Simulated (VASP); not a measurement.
# Al3GaIr (Pm-3m) in VASP: notebook, part 2 of 2

VASP 6.6.1. The steps go on from the part before.

## 3. Relaxation of cell and atoms, PBE

This run uses another cell than the first one, of 13.86 Å³/atom.

INCAR reads:

```
ALGO     = Normal         # electronic algorithm
EDIFF    = 1E-7           # SCF threshold, eV
EDIFFG   = -0.04          # ionic threshold
ENCUT    = 500            # plane-wave cutoff, eV
GGA      = PE             # functional
GGA_COMPAT= F            
IBRION   = 2              # ionic algorithm
ISIF     = 3              # what is computed and relaxed
ISMEAR   = 0              # smearing method
LASPH    = T              # aspherical terms in the spheres
LCHARG   = F              # write CHGCAR
LREAL    = F              # projectors in reciprocal space
LWAVE    = F              # write WAVECAR
NELM     = 120            # most SCF steps
NELMIN   = 4            
NSW      = 90             # ionic steps
PREC     = Accurate       # precision mode
SIGMA    = 0.1            # smearing width, eV
```

KPOINTS reads:

```
k-points
0
Gamma
  4 4 4
```

POSCAR reads:

```
Al3GaIr
1.0
    4.1075956100      0.0000000000      0.0000000000
    0.0000000000      4.1075956100      0.0000000000
    0.0000000000      0.0000000000      4.1075956100
Al Ga Ir
3 1 1
Direct
    0.0000000000      0.5000000000      0.5000000000
    0.5000000000      0.0000000000      0.5000000000
    0.5000000000      0.5000000000      0.0000000000
    0.5000000000      0.5000000000      0.5000000000
    0.0000000000      0.0000000000      0.0000000000
```

Potentials or basis: VASP PAW PBE potentials, release 64 (Al, Ga_d, Ir).

Run with:

```
cat potpaw_PBE.64/Al/POTCAR potpaw_PBE.64/Ga_d/POTCAR potpaw_PBE.64/Ir/POTCAR > POTCAR
mpirun -np 1 vasp_std > vasp.out
```

OUTCAR:

```text
EDIFF = 1E-7
   EDIFFG = -0.04
   ENCUT = 500
   GGA = PE
   IBRION = 2
   ISIF = 3
   ISMEAR = 0
   LASPH = T
   LREAL = F
   NELM = 120
   NELMIN = 4
   NSW = 90
   PREC = Accurate

 ion  position               nearest neighbor table
   1  0.000  0.500  0.500-   4 2.05   4 2.05   2 2.90   5 2.90   3 2.90   5 2.90   2 2.90   5 2.90
                             5 2.90   2 2.90   3 2.90   3 2.90   3 2.90   2 2.90
   2  0.500  0.000  0.500-   4 2.05   4 2.05   1 2.90   5 2.90   3 2.90   5 2.90   1 2.90   3 2.90
                             3 2.90   3 2.90   1 2.90   5 2.90   5 2.90   1 2.90
   3  0.500  0.500  0.000-   4 2.05   4 2.05   1 2.90   5 2.90   1 2.90   2 2.90   2 2.90   2 2.90
                             5 2.90   2 2.90   1 2.90   5 2.90   1 2.90   5 2.90
   4  0.500  0.500  0.500-   1 2.05   2 2.05   3 2.05   3 2.05   2 2.05   1 2.05
   5  0.000  0.000  0.000-   1 2.90   2 2.90   3 2.90   1 2.90   2 2.90   1 2.90   3 2.90   1 2.90
                             2 2.90   3 2.90   2 2.90   3 2.90

  LATTYP: Found a simple cubic cell.
 ALAT       =     4.1075956100

  Lattice vectors:

 A1 = (   4.1075956100,   0.0000000000,   0.0000000000)
 A2 = (   0.0000000000,   4.1075956100,   0.0000000000)
 A3 = (   0.0000000000,   0.0000000000,   4.1075956100)

Analysis of symmetry for initial positions (statically):
=====================================================================
 Subroutine PRICEL returns:
 Original cell was already a primitive cell.

 Routine SETGRP: Setting up the symmetry group for a
 simple cubic supercell.

 Subroutine GETGRP returns: Found 48 space group operations
 (whereof 48 operations were pure point group operations)
 out of a pool of 48 trial point group operations.

The static configuration has the point symmetry O_h .

Analysis of symmetry for dynamics (positions and initial velocities):
=====================================================================
 Subroutine PRICEL returns:
 Original cell was already a primitive cell.

 Routine SETGRP: Setting up the symmetry group for a
 simple cubic supercell.

 Subroutine GETGRP returns: Found 48 space group operations
 (whereof 48 operations were pure point group operations)
 out of a pool of 48 trial point group operations.

The dynamic configuration has the point symmetry O_h .

 Subroutine INISYM returns: Found 48 space group operations
 (whereof 48 operations are pure point group operations),
 and found     1 'primitive' translations

----------------------------------------------------------------------------------------

                                     Primitive cell

  volume of cell :      69.3048

  direct lattice vectors                    reciprocal lattice vectors
     4.107595610  0.000000000  0.000000000     0.243451424  0.000000000  0.000000000
     0.000000000  4.107595610  0.000000000     0.000000000  0.243451424  0.000000000
     0.000000000  0.000000000  4.107595610     0.000000000  0.000000000  0.243451424

  length of vectors
     4.107595610  4.107595610  4.107595610     0.243451424  0.243451424  0.243451424

  position of ions in fractional coordinates (direct lattice)
     0.000000000  0.500000000  0.500000000
     0.500000000  0.000000000  0.500000000
     0.500000000  0.500000000  0.000000000
     0.500000000  0.500000000  0.500000000
     0.000000000  0.000000000  0.000000000

  ion indices of the primitive-cell ions
   primitive index   ion index
                 1           1
[... 42 lines left out ...]
  0.500000  0.500000  0.500000      1.000000
   k-points           NKPTS =     10   k-points in BZ     NKDIM =     10   number of bands    NBANDS=     19
   number of dos      NEDOS =    301   number of ions     NIONS =      5
   total plane-waves  NPLWV =  27000
   dimension x,y,z NGX =    30 NGY =   30 NGZ =   30
   dimension x,y,z NGXF=    60 NGYF=   60 NGZF=   60
   ions per type =               3   1   1
   NGX,Y,Z   is equivalent  to a cutoff of  12.14, 12.14, 12.14 a.u.
   NGXF,Y,Z  is equivalent  to a cutoff of  24.28, 24.28, 24.28 a.u.
 SYSTEM =  unknown system
   PREC   = accura    normal or accurate (medium, high low for compatibility)
   ISTART =      0    job   : 0-new  1-cont  2-samecut
   ICHARG =      2    charge: 1-file 2-atom 10-const
   ISPIN  =      1    spin polarized calculation?
   LNONCOLLINEAR =      F non collinear calculations
   LSORBIT =      F    spin-orbit coupling
   LASPH  =      T    aspherical Exc in radial PAW
   ENCUT  =  500.0 eV  36.75 Ry    6.06 a.u.   7.49  7.49  7.49*2*pi/ulx,y,z
   NELM   =    120;   NELMIN=  4; NELMDL= -5     # of ELM steps
   EDIFF  = 0.1E-06   stopping-criterion for ELM
   LREAL  =      F    real-space projection
   EDIFFG = -.4E-01   stopping-criterion for IOM
   NSW    =     90    number of steps for IOM
   IBRION =      2    ionic relax: 0-MD 1-quasi-New 2-CG
   NFREE  =      1    steps in history (QN), initial steepest desc. (CG)
   ISIF   =      3    stress and relaxation
   ISYM   =      2    0-nonsym 1-usesym 2-fastsym
   POTIM  = 0.5000    time-step for ionic-motion
   TEBEG  =    0.0;   TEEND  =   0.0 temperature during run
   PSTRESS=    0.0 pullay stress
   NELECT =      31.0000    total number of electrons
   NUPDOWN=      -1.0000    fix difference up-down
   EMIN   =  10.00;   EMAX   =-10.00  energy-range for DOS
   EFERMI =   0.00;   METHOD = LEGACY
   ISMEAR =     0;   SIGMA  =   0.10  broadening in eV -4-tet -1-fermi 0-gaus
   EFERMI_NEDOS =   21; number of points for ismear=-14 and -15
   IALGO  =     38    algorithm
   IMIX   =      4    mixing-type and parameters
     AMIX     =   0.40;   BMIX     =  1.00
     AMIX_MAG =   1.60;   BMIX_MAG =  1.00
  volume/ion in A,a.u.               =      13.86        93.54
  Fermi-wavevector in a.u.,A,eV,Ry     =   1.252010  2.365955 21.327519  1.567528
  Thomas-Fermi vector in A             =   2.385930
   LORBIT       =      0    0 simple, 1 ext, 2 COOP (PROOUT), +10 PAW based schemes
   GGA     = PE    functional components
   LHFCALC =     F    Hartree Fock is set to
   AEXX    =    0.0000 exact exchange contribution
   IVDW    =     0    specifies the selected vdW correction
   LEPSILON=     F    determine dielectric tensor
   LRPA    =     F    only Hartree local field effects (RPA)
 conjugate gradient relaxation of ions
 non-spin polarized calculation
 Gauss-broadening in eV      SIGMA  =   0.10
  energy-cutoff  :      500.00
  volume of cell :       69.30
 maximum number of plane-waves:      1791
 NGX is ok and might be reduce to    30

--------------------------------------- Ionic step        1  -------------------------------------------

 number of electron      31.0000016 magnetization

 Free energy of the ion-electron system (eV)
  ---------------------------------------------------
  ext. energy  EPLUGINS =         0.00000000
  ---------------------------------------------------
  free energy    TOTEN  =       -15.50027390 eV

  energy without entropy =      -15.48100152  energy(sigma->0) =      -15.49063771

------------------------ aborting loop because EDIFF is reached ----------------------------------------

  FORCE on cell =-STRESS in cart. coord.  units (eV):
  Direction    XX          YY          ZZ          XY          YZ          ZX
  --------------------------------------------------------------------------------------
  -------------------------------------------------------------------------------------
  Total       20.4427300     20.4427300     20.4427300      0.0000000      0.0000000     -0.0000000
  in kB      472.5920714    472.5920714    472.5920714      0.0000000      0.0000000     -0.0000000
  external PRESSURE =     472.5920714 kB  Pullay stress =       0.0000000 kB
[... 26 lines left out ...]
--------------------------------------- Ionic step        2  -------------------------------------------

 number of electron      30.9999940 magnetization

 E-fermi :   3.9600     XC(G=0):  -9.3979

 val. band max:        3.7732896706   @ k =   0.5000   0.5000   0.5000
 cond. band min:       3.9870002963   @ k =   0.2500   0.2500   0.0000
 fundamental gap:      0.2137106258
 Fermi energy:         3.9600156879

 k-point     1 :       0.0000    0.0000    0.0000
  band No.  band energies     occupation
      1     -11.2719      2.00000
      2     -11.2719      2.00000
      3     -11.1533      2.00000
      4     -11.1533      2.00000
      5     -11.1533      2.00000
      6      -5.6332      2.00000
[... 286 lines left out ...]
--------------------------------------- Ionic step        4  -------------------------------------------

 number of electron      31.0000017 magnetization

 Free energy of the ion-electron system (eV)
  ---------------------------------------------------
  ext. energy  EPLUGINS =         0.00000000
  ---------------------------------------------------
  free energy    TOTEN  =       -18.49268525 eV

  energy without entropy =      -18.47333787  energy(sigma->0) =      -18.48301156

 E-fermi :   5.6739     XC(G=0): -10.2084

 val. band max:        5.6405596658   @ k =   0.5000   0.2500   0.2500
 cond. band min:       5.9323880157   @ k =   0.2500   0.2500   0.0000
 fundamental gap:      0.2918283500
 Fermi energy:         5.6739111571

 k-point     1 :       0.0000    0.0000    0.0000
  band No.  band energies     occupation
      1     -10.0413      2.00000
      2     -10.0413      2.00000
      3      -9.8631      2.00000
      4      -9.8631      2.00000
      5      -9.8631      2.00000
      6      -5.0801      2.00000
[... 241 lines left out ...]
  FREE ENERGIE OF THE ION-ELECTRON SYSTEM (eV)
  ---------------------------------------------------
  free  energy   TOTEN  =       -18.4926852473 eV

  energy  without entropy=      -18.4733378721  energy(sigma->0) =      -18.48301156

 reached required accuracy - stopping structural energy minimisation
```

Run time: 71 s. Hardware: 1 thread of Intel Xeon (Emerald Rapids), shared host; peak memory 0.18 GiB.

What came out:

- Free energy: -18.4927 eV
- Relaxed volume: 19.51 Å³/atom
- Relaxed cell: a = 4.604 Å, b = 4.604 Å, c = 4.604 Å, α = 90.00°, β = 90.00°, γ = 90.00°
- Space group after relaxing (to 0.1 Å): Pm-3m (No. 221)
- Energy gained by relaxing: 598.5 meV/atom
- Ionic steps: 4
- Pressure after relaxing: -0.1 GPa
- Band gap on the k mesh: zero (an odd number of electrons rules out a gap without spin polarisation)

The path:
```csv
step,energy change (eV),largest force (eV/Å),pressure (GPa),volume (Å³)
1,0.0000,0.0000,47.26,69.30
2,-2.3266,0.0000,-8.26,118.93
3,-2.9913,0.0000,0.49,96.61
4,-2.9924,0.0000,-0.11,97.57
```

Final structure:
```yaml
crystal:
  lattice:
    - [4.60369, 0.00000, 0.00000]
    - [0.00000, 4.60369, 0.00000]
    - [0.00000, 0.00000, 4.60369]
  atoms:
    - { symbol: Al, position: [0.00000, 0.50000, 0.50000] }
    - { symbol: Al, position: [0.50000, 0.00000, 0.50000] }
    - { symbol: Al, position: [0.50000, 0.50000, 0.00000] }
    - { symbol: Ga, position: [0.50000, 0.50000, 0.50000] }
    - { symbol: Ir, position: [0.00000, 0.00000, 0.00000] }
```

Caveat: the k points lie up to 0.34 Å⁻¹ apart in the final cell, too coarse for converged energies and pressures of a metal; the volume moved by over 15 % at a fixed basis, so the end points are rough; spin-orbit coupling is left out, which moves the levels of the heavy elements.

The gap in the log of VASP goes by the Fermi energy; the results here count the filled bands.